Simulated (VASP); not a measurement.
# YScI6 in VASP: single point with PBEsol

Aim: the single point of YScI6 with PBEsol.

Everything below comes from runs of VASP 6.6.1. Logs are shortened: lines on timing, memory, paths and dates and some standing lists are left out, and cuts for length are marked.

## (1) The cell of the first run

The typed cell holds 8 atoms: a = 7.826 Å, b = 7.826 Å, c = 7.826 Å, α = 55.20°, β = 55.20°, γ = 55.20°.

## (2) Single point, PBEsol

INCAR

```
SYSTEM = YScI6
ALGO = Normal
EDIFF = 1E-6
ENCUT = 520
GGA = PS
ISIF = 2
ISMEAR = -1
LASPH = .True.
LCHARG = .False.
LREAL = .False.
LWAVE = .False.
NBANDS = 42
NELM = 60
PREC = Accurate
SIGMA = 0.05
```

KPOINTS

```
k-points
0
Gamma
  4 4 4
  0 0 0
```

POSCAR

```
YScI6
1.0
    3.6254870855      2.0933230063      6.6120628188
   -3.6254525323      2.0933909822      6.6120144454
    0.0000768508     -4.1863390822      6.6118953749
Y Sc I
1 1 6
Direct
    0.5100285352      0.4968757886      0.4951099471
    0.0100164941     -0.0031137717     -0.0048899554
    0.6001459304      0.9209260213      0.2365357278
    0.9341054451      0.2383200163      0.5852010093
    0.7685611722      0.4067746579      0.0710151237
    0.0859543299      0.7554979380      0.4049632307
    0.4199154167      0.0728042787      0.7536659926
    0.2513555765      0.5869844374      0.9192063185
```

Potentials or basis: VASP PAW PBE potentials, release 64 (Y_sv, Sc_sv, I).

Launch:

```
> cat potpaw_PBE.64/Y_sv/POTCAR potpaw_PBE.64/Sc_sv/POTCAR potpaw_PBE.64/I/POTCAR > POTCAR
> mpirun -np 1 vasp_std > vasp.out
```

OUTCAR:

```text
SYSTEM = YScI6
   EDIFF = 1E-6
   ENCUT = 520
   GGA = PS
   ISIF = 2
   ISMEAR = -1
   LASPH = .True.
   LREAL = .False.
   NELM = 60
   PREC = Accurate

 ion  position               nearest neighbor table
   1  0.510  0.497  0.495-   3 3.00   4 3.00   8 3.00   5 3.00   7 3.00   6 3.00
   2  0.010  0.997  0.995-   6 2.86   5 2.86   8 2.86   3 2.86   4 2.86   7 2.86
   3  0.600  0.921  0.237-   2 2.86   1 3.00
   4  0.934  0.238  0.585-   2 2.86   1 3.00
   5  0.769  0.407  0.071-   2 2.86   1 3.00
   6  0.086  0.755  0.405-   2 2.86   1 3.00
   7  0.420  0.073  0.754-   2 2.86   1 3.00
   8  0.251  0.587  0.919-   2 2.86   1 3.00

  LATTYP: Found a base centered monoclinic cell.
 ALAT       =    32.1495285275
 B/A-ratio  =     0.2255451569
 C/A-ratio  =     0.3318392927
 COS(beta)  =    -0.9702491846

  Lattice vectors:

 A1 = (  14.5018023848,   4.1862031304,  -6.6117986281)
 A2 = (  10.8762730017,  10.4659331948,  -6.6116795576)
 A3 = (  -7.2508627670,  -4.1862711063,   6.6118470015)

Analysis of symmetry for initial positions (statically):
=====================================================================
 Subroutine PRICEL returns:
 Original cell was already a primitive cell.

 Routine SETGRP: Setting up the symmetry group for a
 base centered monoclinic supercell.

 Subroutine GETGRP returns: Found  1 space group operations
 (whereof  1 operations were pure point group operations)
 out of a pool of  4 trial point group operations.

The static configuration has the point symmetry C_1 .

Analysis of symmetry for dynamics (positions and initial velocities):
=====================================================================
 Subroutine PRICEL returns:
 Original cell was already a primitive cell.

 Routine SETGRP: Setting up the symmetry group for a
 base centered monoclinic supercell.

 Subroutine GETGRP returns: Found  1 space group operations
 (whereof  1 operations were pure point group operations)
 out of a pool of  4 trial point group operations.

The dynamic configuration has the point symmetry C_1 .

 Subroutine INISYM returns: Found  1 space group operations
 (whereof  1 operations are pure point group operations),
 and found     1 'primitive' translations

----------------------------------------------------------------------------------------

                                     Primitive cell

  volume of cell :     301.0684
[... 106 lines left out ...]
   NFREE  =      0    steps in history (QN), initial steepest desc. (CG)
   ISIF   =      2    stress and relaxation
   ISYM   =      2    0-nonsym 1-usesym 2-fastsym
   POTIM  = 0.5000    time-step for ionic-motion
   TEBEG  =    0.0;   TEEND  =   0.0 temperature during run
   PSTRESS=    0.0 pullay stress
   NELECT =      64.0000    total number of electrons
   NUPDOWN=      -1.0000    fix difference up-down
   EMIN   =  10.00;   EMAX   =-10.00  energy-range for DOS
   EFERMI =   0.00;   METHOD = LEGACY
   ISMEAR =    -1;   SIGMA  =   0.05  broadening in eV -4-tet -1-fermi 0-gaus
   EFERMI_NEDOS =   21; number of points for ismear=-14 and -15
   IALGO  =     38    algorithm
   IMIX   =      4    mixing-type and parameters
     AMIX     =   0.40;   BMIX     =  1.00
     AMIX_MAG =   1.60;   BMIX_MAG =  1.00
  volume/ion in A,a.u.               =      37.63       253.96
  Fermi-wavevector in a.u.,A,eV,Ry     =   0.977042  1.846341 12.988264  0.954610
  Thomas-Fermi vector in A             =   2.107708
   LORBIT       =      0    0 simple, 1 ext, 2 COOP (PROOUT), +10 PAW based schemes
   GGA     = PS    functional components
   LHFCALC =     F    Hartree Fock is set to
   AEXX    =    0.0000 exact exchange contribution
   IVDW    =     0    specifies the selected vdW correction
   LEPSILON=     F    determine dielectric tensor
   LRPA    =     F    only Hartree local field effects (RPA)
 non-spin polarized calculation
  energy-cutoff  :      520.00
  volume of cell :      301.07
 maximum number of plane-waves:      8161
 NGX is ok and might be reduce to    60

 number of electron      64.0000000 magnetization

 Free energy of the ion-electron system (eV)
  ---------------------------------------------------
  ext. energy  EPLUGINS =         0.00000000
  ---------------------------------------------------
  free energy    TOTEN  =       -33.98367858 eV

  energy without entropy =      -33.98367858  energy(sigma->0) =      -33.98367858

 E-fermi :   3.4303     XC(G=0):  -8.5737

 val. band max:        2.6023951647   @ k =   0.0000   0.0000   0.0000
 cond. band min:       4.3515423091   @ k =   0.0000   0.5000   0.5000
 fundamental gap:      1.7491471444
 Fermi energy:         3.4303220303

 k-point     1 :       0.0000    0.0000    0.0000
  band No.  band energies     occupation
      1     -46.9760      2.00000
      2     -39.8748      2.00000
      3     -25.6819      2.00000
      4     -25.6818      2.00000
      5     -25.6582      2.00000
      6     -19.9004      2.00000
[... 1069 lines left out ...]
     41       7.1926      0.00000
     42       7.2510      0.00000

 [... further k-points ...]

------------------------ aborting loop because EDIFF is reached ----------------------------------------

  FORCE on cell =-STRESS in cart. coord.  units (eV):
  Direction    XX          YY          ZZ          XY          YZ          ZX
  --------------------------------------------------------------------------------------
  -------------------------------------------------------------------------------------
  Total        0.0748587      0.0721542      0.0590530      0.0001663     -0.0017159     -0.0003467
  in kB        0.3983709      0.3839787      0.3142586      0.0008852     -0.0091313     -0.0018450
  external PRESSURE =       0.3655360 kB  Pullay stress =       0.0000000 kB

 VOLUME and BASIS-vectors are now :
 -----------------------------------------------------------------------------
  energy-cutoff  :      520.00
  volume of cell :      301.07
      direct lattice vectors                 reciprocal lattice vectors
     3.625487086  2.093323006  6.612062819     0.137913571  0.079621846  0.050411180
    -3.625452532  2.093390982  6.612014445    -0.137912751  0.079619229  0.050412729
     0.000076851 -4.186339082  6.611895375    -0.000001829 -0.159244526  0.050416469

 POSITION                                       TOTAL-FORCE (eV/Angst)
 -----------------------------------------------------------------------------------
      0.04774      0.03511      9.93131         0.000027     -0.000262     -0.000312
     -3.57777     -2.05803     13.23722         0.000287      0.000367     -0.000231
     -1.16293      2.19394     11.62133        -0.004750     -0.008301     -0.006867
      2.52261      0.00443     11.62143        -0.005158      0.008013     -0.007036
      1.31167      2.16309      8.24092        -0.009890     -0.000522      0.007223
     -2.42736      0.06617      8.24127         0.005367     -0.008486      0.007099
      1.25851     -2.12367      8.24105         0.004272      0.008340      0.006822
     -1.21673     -2.09315     11.62082         0.009846      0.000851     -0.006698
 -----------------------------------------------------------------------------------
    total drift:                               -0.000035      0.000009      0.000086

  FREE ENERGIE OF THE ION-ELECTRON SYSTEM (eV)
  ---------------------------------------------------
  free  energy   TOTEN  =       -33.9836785808 eV

  energy  without entropy=      -33.9836785763  energy(sigma->0) =      -33.98367858
```

OSZICAR:

```text
N       E                     dE             d eps       ncg     rms          rms(c)
DAV:   1     0.553428071642E+03    0.55343E+03   -0.24556E+04  3064   0.130E+03
DAV:   2     0.334052861652E+02   -0.52002E+03   -0.50185E+03  3448   0.339E+02
DAV:   3    -0.318017598510E+02   -0.65207E+02   -0.62886E+02  4800   0.105E+02
DAV:   4    -0.364730131660E+02   -0.46713E+01   -0.46522E+01  4936   0.270E+01
DAV:   5    -0.366856477764E+02   -0.21263E+00   -0.21235E+00  4736   0.500E+00    0.265E+01
DAV:   6    -0.340780450860E+02    0.26076E+01   -0.52006E+00  4512   0.170E+01    0.187E+01
DAV:   7    -0.339811316452E+02    0.96913E-01   -0.10785E+00  4520   0.419E+00    0.967E+00
DAV:   8    -0.339919189030E+02   -0.10787E-01   -0.21682E-01  4896   0.193E+00    0.132E+00
DAV:   9    -0.339839411821E+02    0.79777E-02   -0.29105E-02  4136   0.896E-01    0.526E-01
DAV:  10    -0.339837508204E+02    0.19036E-03   -0.48545E-03  4544   0.400E-01    0.292E-01
DAV:  11    -0.339836904176E+02    0.60403E-04   -0.59637E-04  5176   0.199E-01    0.124E-01
DAV:  12    -0.339836823220E+02    0.80956E-05   -0.14731E-04  4400   0.135E-01    0.307E-02
DAV:  13    -0.339836789927E+02    0.33293E-05   -0.46645E-05  5152   0.646E-02    0.213E-02
DAV:  14    -0.339836785808E+02    0.41184E-06   -0.38949E-06  3728   0.161E-02
   1 F= -.33983679E+02 E0= -.33983679E+02  d E =-.455284E-08
```

Run time: 12 min. Hardware: 1 thread of Intel Xeon Platinum 8259CL at 2.50GHz (Skylake/Cascade Lake), shared host; peak memory 0.79 GiB.

What came out:

* Free energy: -33.9837 eV
* Pressure: 0.0 GPa
* Largest force: 0.012 eV/Å
* Band gap on the k mesh: 1.75 eV (least direct gap 1.83 eV)

Forces on the atoms (eV/Å):
```
Y    0.000  0.000  0.000
Sc   0.000  0.000  0.000
I   -0.005 -0.008 -0.007
I   -0.005  0.008 -0.007
I   -0.010 -0.001  0.007
I    0.005 -0.008  0.007
I    0.004  0.008  0.007
I    0.010  0.001 -0.007
```

Caveat: the PAW data sets were made with another functional, which shifts forces and pressure a little; spin-orbit coupling is left out, which moves the levels of the heavy elements. A k mesh can miss the band edges.
